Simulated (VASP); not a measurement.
## Y: electric field gradients with PBE

Crystal: Y.

```
Y
1.0
     0.00000    3.49535    3.49535
     3.49535    0.00000    3.49535
     3.49535    3.49535    0.00000
Y
2
Direct
  0.00000 0.00000 0.00000
  0.25000 0.25000 0.25000
```

This cell differs from its parent crystal: volume scaled by 0.98.

| Quantity | Value |
| --- | --- |
| Program | VASP 6.6.1 |
| Task | electric field gradients |
| Functional | PBE |
| Potentials or basis | VASP PAW PBE potentials, release 64 (Y_sv) |
| Cutoff | 520 eV |
| k mesh | 9 × 9 × 9 |
| Occupations | fermi-dirac, width 0.05 eV |
| Spin | no spin polarisation |
| Dipole correction | no |
| Further INCAR settings | ALGO = Normal; EDIFF = 1e-08; NBANDS = 18 |

```
Pressure               : 0.3 GPa
Band gap on the k mesh : zero (band 11 reaches 1.82 eV, above the bottom of band 12 at 1.23 eV)
```

Levels at points of the mesh, in eV from the Fermi level:
| k point | band 8 | band 9 | band 10 | band 11 | band 12 | band 13 | band 14 | band 15 |
| --- | --- | --- | --- | --- | --- | --- | --- | --- |
| (0.00, 0.00, 0.00) | -22.87 | -3.66 | -0.05 | -0.05 | 0.47 | 0.47 | 0.47 | 2.04 |

It took 60 s on 1 thread of Intel(R) Xeon(R) Platinum 8375C CPU @ 2.90GHz (Ice Lake), with other jobs on the host, peak memory 0.27 GiB.

Caveat: without QUAD_EFG the Cq values of the log hold for a quadrupole moment of 1 mb, not for the nuclei.
